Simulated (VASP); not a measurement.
A run of VASP 6.6.1:

INCAR

```
SYSTEM = Pb
  PREC = Accurate
  ENCUT = 520
  EDIFF = 1E-8
  ISMEAR = -1
  SIGMA = 0.08
  LREAL = .False.
  LASPH = .True.
  NELM = 150
  ALGO = Normal
  ISIF = 2
  LWAVE = .False.
  LCHARG = .False.
  MAGMOM = 0 0 0 0 0 0
  LORBIT = 11
  LSORBIT = .True.
  GGA_COMPAT = .False.
  LORBMOM = .True.
  GGA = PE
  LEFG = .True.
  NBANDS = 40
  KPAR = 4
```

The input KPOINTS:

```
Automatic mesh
0
Gamma
  14 14 8
  0 0 0
```

File POSCAR:

```
Pb
1.0
    3.4800006906      0.0000000000      0.0000000000
   -1.7400003453      3.0137690032      0.0000000000
    0.0000000000      0.0000000000      5.5900000000
Pb
2
Direct
    0.3333333333      0.6666666667      0.2500000000
    0.6666666667      0.3333333333      0.7500000000
```

Potentials or basis: VASP PAW PBE potentials, release 64 (Pb_d).

Launch:

```bash
$ cat potpaw_PBE.64/Pb_d/POTCAR > POTCAR
$ mpirun -np 4 vasp_ncl > vasp.out
```

Hardware: 4 MPI ranks on AMD EPYC 7R13 Processor (Zen 3), with other jobs on the host.

Problem. How long does it take, and how much memory?

Solution. It took 2.6 min on 4 MPI ranks on AMD EPYC 7R13 Processor (Zen 3), with other jobs on the host, peak memory 0.54 GiB a rank. Counts: scf iterations 15, k points 120.
